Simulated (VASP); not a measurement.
# Ir (Fm-3m) in VASP: a series of runs

The runs below take Ir through relaxation of cell and atoms, single point, with r2SCAN.

All numbers are computed with VASP 6.6.1; they aren't measurements. Logs are shortened: lines on timing, memory, paths and dates and some standing lists are left out, and cuts for length are marked.

### Step 1. The cell of the first run

It takes space group Fm-3m (No. 225, cubic). The conventional cell has a = 3.769 Å, b = 3.769 Å, c = 3.769 Å, α = 90.00°, β = 90.00°, γ = 90.00°. Ir (site symmetry m-3m) has 12 Ir at 2.67 Å within 3.5 Å.

### Step 2. Relaxation of cell and atoms, r2SCAN

The input, POSCAR:

```
Ir
1.0
    0.0000000000      1.8844861695      1.8844861695
    1.8844861695      0.0000000000      1.8844861695
    1.8844861695      1.8844861695      0.0000000000
Ir
1
Direct
    0.0000000000      0.0000000000      0.0000000000
```

The input, INCAR.step1:

```
SYSTEM = Ir
PREC = Accurate
ENCUT = 600
ISMEAR = 0
SIGMA = 0.1
LREAL = .False.
LASPH = .True.
NELM = 100
GGA = PE
ALGO = Normal
EDIFF = 1E-4
LWAVE = .True.
LCHARG = .False.
```

The input, INCAR.step2:

```
SYSTEM = Ir
PREC = Accurate
ENCUT = 600
EDIFF = 1E-6
ISMEAR = 0
SIGMA = 0.1
LREAL = .False.
LASPH = .True.
NELM = 100
ALGO = Normal
ISIF = 3
LWAVE = .False.
LCHARG = .False.
METAGGA = R2SCAN
LMIXTAU = .True.
IBRION = 2
NSW = 80
EDIFFG = -0.05
ISTART = 1
```

The input, KPOINTS:

```
Automatic mesh
0
Gamma
  10 10 10
  0 0 0
```

Potentials or basis: VASP PAW PBE potentials, release 64 (Ir).

Started as:

```sh
cat potpaw_PBE.64/Ir/POTCAR > POTCAR
cp INCAR.step1 INCAR
mpirun -np 1 vasp_std > vasp.out
cp INCAR.step2 INCAR
mpirun -np 1 vasp_std > vasp.out
```

OUTCAR:

```text
SYSTEM = Ir
   PREC = Accurate
   ENCUT = 600
   EDIFF = 1E-6
   ISMEAR = 0
   LREAL = .False.
   LASPH = .True.
   NELM = 100
   ISIF = 3
   METAGGA = R2SCAN
   IBRION = 2
   NSW = 80
   EDIFFG = -0.05
   ISTART = 1

 ion  position               nearest neighbor table
   1  0.000  0.000  0.000-

  LATTYP: Found a face centered cubic cell.
 ALAT       =     3.7689723390

  Lattice vectors:

 A1 = (   0.0000000000,   1.8844861695,   1.8844861695)
 A2 = (   1.8844861695,   0.0000000000,   1.8844861695)
 A3 = (   1.8844861695,   1.8844861695,   0.0000000000)

Analysis of symmetry for initial positions (statically):
=====================================================================
 Subroutine PRICEL returns:
 Original cell was already a primitive cell.

 Routine SETGRP: Setting up the symmetry group for a
 face centered cubic supercell.

 Subroutine GETGRP returns: Found 48 space group operations
 (whereof 48 operations were pure point group operations)
 out of a pool of 48 trial point group operations.

The static configuration has the point symmetry O_h .

Analysis of symmetry for dynamics (positions and initial velocities):
=====================================================================
 Subroutine PRICEL returns:
 Original cell was already a primitive cell.

 Routine SETGRP: Setting up the symmetry group for a
 face centered cubic supercell.

 Subroutine GETGRP returns: Found 48 space group operations
 (whereof 48 operations were pure point group operations)
 out of a pool of 48 trial point group operations.

The dynamic configuration has the point symmetry O_h .

 Subroutine INISYM returns: Found 48 space group operations
 (whereof 48 operations are pure point group operations),
 and found     1 'primitive' translations

----------------------------------------------------------------------------------------

                                     Primitive cell

  volume of cell :      13.3847

  direct lattice vectors                    reciprocal lattice vectors
     0.000000000  1.884486169  1.884486169    -0.265324314  0.265324314  0.265324314
     1.884486169  0.000000000  1.884486169     0.265324314 -0.265324314  0.265324314
     1.884486169  1.884486169  0.000000000     0.265324314  0.265324314 -0.265324314

  length of vectors
     2.665065899  2.665065899  2.665065899     0.459555192  0.459555192  0.459555192

  position of ions in fractional coordinates (direct lattice)
     0.000000000  0.000000000  0.000000000

  ion indices of the primitive-cell ions
   primitive index   ion index
                 1           1

----------------------------------------------------------------------------------------

 KPOINTS: Automatic mesh

Automatic generation of k-mesh.
 Grid dimensions read from file:
 generate k-points for:   10   10   10

 Generating k-lattice:

  Cartesian coordinates                     Fractional coordinates (reciprocal lattice)
    -0.026532431  0.026532431  0.026532431     0.100000000  0.000000000  0.000000000
     0.026532431 -0.026532431  0.026532431     0.000000000  0.100000000  0.000000000
     0.026532431  0.026532431 -0.026532431     0.000000000  0.000000000  0.100000000

  Length of vectors
     0.045955519  0.045955519  0.045955519

  Shift w.r.t. Gamma in fractional coordinates (k-lattice)
     0.000000000  0.000000000  0.000000000

 Subroutine IBZKPT returns following result:
 ===========================================

 Found     47 irreducible k-points:

 Following reciprocal coordinates:
            Coordinates               Weight
  0.000000  0.000000  0.000000      1.000000
  0.100000  0.000000  0.000000      8.000000
  0.200000  0.000000  0.000000      8.000000
  0.300000  0.000000  0.000000      8.000000
  0.400000  0.000000  0.000000      8.000000
  0.500000  0.000000  0.000000      4.000000
[... 16 lines left out ...]
  0.300000  0.300000  0.000000      6.000000
  0.400000  0.300000  0.000000     24.000000
 [... further k-points ...]
   k-points           NKPTS =     47   k-points in BZ     NKDIM =     47   number of bands    NBANDS=      8
   number of dos      NEDOS =    301   number of ions     NIONS =      1
   total plane-waves  NPLWV =  13824
   dimension x,y,z NGX =    24 NGY =   24 NGZ =   24
   dimension x,y,z NGXF=    48 NGYF=   48 NGZF=   48
   ions per type =               1
   NGX,Y,Z   is equivalent  to a cutoff of  14.97, 14.97, 14.97 a.u.
   NGXF,Y,Z  is equivalent  to a cutoff of  29.94, 29.94, 29.94 a.u.
 SYSTEM =  Ir
   PREC   = accura    normal or accurate (medium, high low for compatibility)
   ISTART =      1    job   : 0-new  1-cont  2-samecut
   ICHARG =      0    charge: 1-file 2-atom 10-const
   ISPIN  =      1    spin polarized calculation?
   LNONCOLLINEAR =      F non collinear calculations
   LSORBIT =      F    spin-orbit coupling
   LASPH  =      T    aspherical Exc in radial PAW
   ENCUT  =  600.0 eV  44.10 Ry    6.64 a.u.   5.32  5.32  5.32*2*pi/ulx,y,z
   NELM   =    100;   NELMIN=  2; NELMDL=  0     # of ELM steps
   EDIFF  = 0.1E-05   stopping-criterion for ELM
   LREAL  =      F    real-space projection
   EDIFFG = -.5E-01   stopping-criterion for IOM
   NSW    =     80    number of steps for IOM
   IBRION =      2    ionic relax: 0-MD 1-quasi-New 2-CG
   NFREE  =      1    steps in history (QN), initial steepest desc. (CG)
   ISIF   =      3    stress and relaxation
   ISYM   =      2    0-nonsym 1-usesym 2-fastsym
   POTIM  = 0.5000    time-step for ionic-motion
   TEBEG  =    0.0;   TEEND  =   0.0 temperature during run
   PSTRESS=    0.0 pullay stress
   NELECT =       9.0000    total number of electrons
   NUPDOWN=      -1.0000    fix difference up-down
   EMIN   =  10.00;   EMAX   =-10.00  energy-range for DOS
   EFERMI =   0.00;   METHOD = LEGACY
   ISMEAR =     0;   SIGMA  =   0.10  broadening in eV -4-tet -1-fermi 0-gaus
   EFERMI_NEDOS =   21; number of points for ismear=-14 and -15
   IALGO  =     38    algorithm
   IMIX   =      4    mixing-type and parameters
     AMIX     =   0.40;   BMIX     =  1.00
     AMIX_MAG =   1.60;   BMIX_MAG =  1.00
  volume/ion in A,a.u.               =      13.38        90.32
  Fermi-wavevector in a.u.,A,eV,Ry     =   1.434232  2.710305 27.987472  2.057021
  Thomas-Fermi vector in A             =   2.553663
   LORBIT       =      0    0 simple, 1 ext, 2 COOP (PROOUT), +10 PAW based schemes
   METAGGA = R2SCAN    functional components
   LHFCALC =     F    Hartree Fock is set to
   AEXX    =    0.0000 exact exchange contribution
   IVDW    =     0    specifies the selected vdW correction
   LEPSILON=     F    determine dielectric tensor
   LRPA    =     F    only Hartree local field effects (RPA)
 conjugate gradient relaxation of ions
 non-spin polarized calculation
 Gauss-broadening in eV      SIGMA  =   0.10
  energy-cutoff  :      600.00
  volume of cell :       13.38
 maximum number of plane-waves:       459
 NGX is ok and might be reduce to    24
   NGX = 11   NGY = 11   NGZ = 11

--------------------------------------- Ionic step        1  -------------------------------------------

 number of electron       9.0000000 magnetization

 Free energy of the ion-electron system (eV)
  ---------------------------------------------------
  ext. energy  EPLUGINS =         0.00000000
  ---------------------------------------------------
  free energy    TOTEN  =       -52.29866518 eV

  energy without entropy =      -52.29429800  energy(sigma->0) =      -52.29648159

------------------------ aborting loop because EDIFF is reached ----------------------------------------

  FORCE on cell =-STRESS in cart. coord.  units (eV):
  Direction    XX          YY          ZZ          XY          YZ          ZX
  --------------------------------------------------------------------------------------
  -------------------------------------------------------------------------------------
  Total        2.4735356      2.4735356      2.4735356      0.0000000      0.0000000      0.0000000
  in kB      296.0873726    296.0873726    296.0873726      0.0000000      0.0000000      0.0000000
  external PRESSURE =     296.0873726 kB  Pullay stress =       0.0000000 kB
[... 55 lines left out ...]
  energy  without entropy=      -51.4307485751  energy(sigma->0) =      -51.43435797

--------------------------------------- Ionic step        3  -------------------------------------------

 number of electron       9.0000000 magnetization

 E-fermi :   9.9176     XC(G=0): -15.1906

 val. band max:        9.8664369429   @ k =  -0.4000   0.5000   0.1000
 cond. band min:       9.9350248962   @ k =  -0.3000   0.3000   0.1000
 fundamental gap:      0.0685879533
 Fermi energy:         9.9176300071

 k-point     1 :       0.0000    0.0000    0.0000
  band No.  band energies     occupation
      1      -1.4730      2.00000
      2       5.9593      2.00000
      3       5.9593      2.00000
      4       5.9593      2.00000
      5       8.5770      2.00000
      6       8.5770      2.00000
      7      24.9715      0.00000
      8      30.7271      0.00000
[... 285 lines left out ...]
  energy  without entropy=      -52.3714010610  energy(sigma->0) =      -52.37370343

--------------------------------------- Ionic step        4  -------------------------------------------

 number of electron       9.0000000 magnetization

 Free energy of the ion-electron system (eV)
  ---------------------------------------------------
  ext. energy  EPLUGINS =         0.00000000
  ---------------------------------------------------
  free energy    TOTEN  =       -52.37737475 eV

  energy without entropy =      -52.37280062  energy(sigma->0) =      -52.37508768

 E-fermi :  10.0577     XC(G=0): -15.2460

 val. band max:       10.0064408413   @ k =  -0.4000   0.5000   0.1000
 cond. band min:      10.0746160395   @ k =  -0.3000   0.3000   0.1000
 fundamental gap:      0.0681751982
 Fermi energy:        10.0576993111

 k-point     1 :       0.0000    0.0000    0.0000
  band No.  band energies     occupation
      1      -1.4231      2.00000
      2       6.0490      2.00000
      3       6.0490      2.00000
      4       6.0490      2.00000
      5       8.7021      2.00000
      6       8.7021      2.00000
      7      25.0937      0.00000
      8      30.8992      0.00000
[... 281 lines left out ...]
  FREE ENERGIE OF THE ION-ELECTRON SYSTEM (eV)
  ---------------------------------------------------
  free  energy   TOTEN  =       -52.3773747498 eV

  energy  without entropy=      -52.3728006198  energy(sigma->0) =      -52.37508768

 reached required accuracy - stopping structural energy minimisation
```

It took 57 s on 1 thread of Intel Xeon Platinum 8488C (Sapphire Rapids), shared host; peak memory 0.16 GiB.

Results:

```
Free energy                            : -52.3774 eV
Relaxed volume                         : 14.31 Å³/atom
Relaxed cell                           : a = 2.725 Å, b = 2.725 Å, c = 2.725 Å, α = 60.00°, β = 60.00°, γ = 60.00°
Space group after relaxing (to 0.05 Å) : Fm-3m (No. 225)
Energy gained by relaxing              : 78.7 meV/atom
Ionic steps                            : 4
Pressure after relaxing                : -0.4 GPa
```

The path:
```
step  energy change (eV)  largest force (eV/Å)  pressure (GPa)  volume (Å³)
   1              0.0000                0.0000           29.61        13.38
   2              0.8607                0.0000          -50.25        18.77
   3             -0.0773                0.0000           -3.35        14.43
   4             -0.0787                0.0000           -0.36        14.31
```

Final structure:
```
CELL_PARAMETERS angstrom
0.00000 1.92701 1.92701
1.92701 0.00000 1.92701
1.92701 1.92701 0.00000
ATOMIC_POSITIONS crystal
Ir 0.00000 0.00000 0.00000
```

Levels at points of the mesh, in eV from the Fermi level:
```csv
k point,band 2,band 3,band 4,band 5,band 6,band 7
"(0.00, 0.00, 0.00)",-4.01,-4.01,-4.01,-1.36,-1.36,15.04
"(0.50, 0.00, 0.00)",-4.16,-4.16,-0.75,0.83,0.83,7.46
"(0.50, 0.50, 0.00)",-7.58,0.73,1.46,1.46,1.70,10.83
```

Caveat: the PAW data sets were made with another functional, which shifts forces and pressure a little; spin-orbit coupling is left out, which moves the levels of the heavy elements. Zero-point motion and thermal expansion aren't in these numbers.

### Step 3. Single point, r2SCAN

This run uses another cell than the first one, of 14.21 Å³/atom, 1.061 times its volume.

The input, POSCAR:

```
Ir
1.0
    0.0000000000      1.9222427977      1.9222427977
    1.9222427977      0.0000000000      1.9222427977
    1.9222427977      1.9222427977      0.0000000000
Ir
1
Direct
    0.0000000000      0.0000000000      0.0000000000
```

The input, INCAR.step1:

```
SYSTEM = Ir
PREC = Accurate ; ENCUT = 550
ISMEAR = 0 ; SIGMA = 0.1
LREAL = .False. ; LASPH = .True.
NELM = 120 ; NBANDS = 14
GGA = PE ; ALGO = Normal
EDIFF = 1E-5 ; LWAVE = .True.
LCHARG = .False. ; GGA_COMPAT = .False.
```

The input, INCAR.step2:

```
SYSTEM = Ir
PREC = Accurate ; ENCUT = 550
EDIFF = 1E-6 ; ISMEAR = 0
SIGMA = 0.1 ; LREAL = .False.
LASPH = .True. ; NELM = 120
ALGO = Normal ; ISIF = 2
LWAVE = .False. ; LCHARG = .False.
METAGGA = R2SCAN ; LMIXTAU = .True.
NBANDS = 14 ; ISTART = 1
GGA_COMPAT = .False.
```

The input, KPOINTS:

```
regular mesh
0
Gamma
  10 10 10
  0 0 0
```

Potentials or basis: VASP PAW PBE potentials, release 64 (Ir_sv_GW).

Started as:

```sh
cat potpaw_PBE.64/Ir_sv_GW/POTCAR > POTCAR
cp INCAR.step1 INCAR
mpirun -np 1 vasp_std > vasp.out
cp INCAR.step2 INCAR
mpirun -np 1 vasp_std > vasp.out
```

Wall time 33 s (1 thread of AMD EPYC 9R45 (Zen 5), shared host); peak memory 0.12 GiB.

The run converged. Its results:

* Free energy: -52.9146 eV
* Pressure: -2.2 GPa

Levels at points of the mesh, in eV from the Fermi level:
```
           k point  band 5  band 6  band 7  band 8  band 9  band 10  band 11  band 12
(0.00, 0.00, 0.00)  -11.53   -4.05   -4.05   -4.05   -1.36    -1.36    14.19    19.98
(0.50, 0.00, 0.00)   -8.43   -4.20   -4.20   -0.76    0.86     0.86     7.59    13.96
(0.50, 0.50, 0.00)   -8.22   -7.65    0.76    1.49    1.49     1.68    11.00    11.96
```

Caveat: the PAW data sets were made with another functional, which shifts forces and pressure a little; spin-orbit coupling is left out, which moves the levels of the heavy elements.

### Step 4. Relaxation of cell and atoms, r2SCAN

This run uses another cell than the first one, of 14.21 Å³/atom, 1.061 times its volume.

POSCAR is that of step 3.

The input, INCAR.step1:

```
PREC = Accurate
ENCUT = 600
ISMEAR = 0
SIGMA = 0.1
LREAL = False
LASPH = True
NELM = 60
GGA = PE
ALGO = Normal
EDIFF = 1E-4
LWAVE = True
LCHARG = False
```

The input, INCAR.step2:

```
PREC = Accurate
ENCUT = 600
EDIFF = 1E-6
ISMEAR = 0
SIGMA = 0.1
LREAL = False
LASPH = True
NELM = 60
ALGO = Normal
ISIF = 3
LWAVE = False
LCHARG = False
METAGGA = R2SCAN
LMIXTAU = True
IBRION = 2
NSW = 80
EDIFFG = -0.01
ISTART = 1
```

The input, KPOINTS:

```
regular mesh
0
Gamma
  18 18 18
```

Potentials or basis: VASP PAW PBE potentials, release 64 (Ir).

Started as:

```sh
cat potpaw_PBE.64/Ir/POTCAR > POTCAR
cp INCAR.step1 INCAR
mpirun -np 1 vasp_std > vasp.out
cp INCAR.step2 INCAR
mpirun -np 1 vasp_std > vasp.out
```

It took 3.4 min on 1 thread of Intel Xeon Platinum 8488C (Sapphire Rapids), shared host; peak memory 0.17 GiB.

Results (log left out):

```yaml
Free_energy: -52.3703 eV
Relaxed_volume: 14.30 Å³/atom
Relaxed_cell: a = 2.724 Å, b = 2.724 Å, c = 2.724 Å, α = 60.00°, β = 60.00°, γ = 60.00°
Space_group_after_relaxing_to_0.05_Å: Fm-3m (No. 225)
Energy_gained_by_relaxing: 0.7 meV/atom
Ionic_steps: 3
Pressure_after_relaxing: 0.0 GPa
```

Step by step:
```
step  energy change (eV)  largest force (eV/Å)  pressure (GPa)  volume (Å³)
   1              0.0000                0.0000            2.44        14.21
   2              0.0095                0.0000           -8.79        14.65
   3             -0.0007                0.0000           -0.02        14.30
```

Final structure:
```
Ir
1.0
     0.00000    1.92632    1.92632
     1.92632    0.00000    1.92632
     1.92632    1.92632    0.00000
Ir
1
Direct
  0.00000 0.00000 0.00000
```

Levels at points of the mesh, in eV from the Fermi level:
| k point | band 2 | band 3 | band 4 | band 5 | band 6 | band 7 |
| --- | --- | --- | --- | --- | --- | --- |
| (0.00, 0.00, 0.00) | -3.98 | -3.98 | -3.98 | -1.31 | -1.31 | 15.08 |
| (0.50, 0.00, 0.00) | -4.13 | -4.13 | -0.72 | 0.87 | 0.87 | 7.51 |
| (0.50, 0.50, 0.00) | -7.55 | 0.78 | 1.50 | 1.50 | 1.74 | 10.88 |

Caveat: the PAW data sets were made with another functional, which shifts forces and pressure a little; spin-orbit coupling is left out, which moves the levels of the heavy elements. Zero-point motion and thermal expansion aren't in these numbers.

### Step 5. Summary

| task | potentials or basis | cell | k mesh | cutoff (eV) | second run | gap on the mesh (eV) | pressure (GPa) | relaxed volume (Å³/atom) |
| --- | --- | --- | --- | --- | --- | --- | --- | --- |
| relaxation of cell and atoms | VASP PAW PBE potentials, release 64 (Ir) | relaxed from a = 2.665 Å, angles 60.0°, 1 atom | 10 × 10 × 10 | 600 | - | none | -0.4 | 14.31 |
| single point | VASP PAW PBE potentials, release 64 (Ir_sv_GW) | a = 2.718 Å, angles 60.0°, 1 atom | 10 × 10 × 10 | 550 | valence_matched | none | -2.2 | - |
| relaxation of cell and atoms | VASP PAW PBE potentials, release 64 (Ir) | relaxed from a = 2.718 Å, angles 60.0°, 1 atom | 18 × 18 × 18 | 600 | - | none | 0.0 | 14.30 |

Alike in all rows: level r2SCAN; no spin polarisation; smearing gaussian 0.1 eV.

Caveats: the PAW data sets were made with another functional, which shifts forces and pressure a little; spin-orbit coupling is left out, which moves the levels of the heavy elements.

Absolute energies hang on the potentials; compare differences alone.
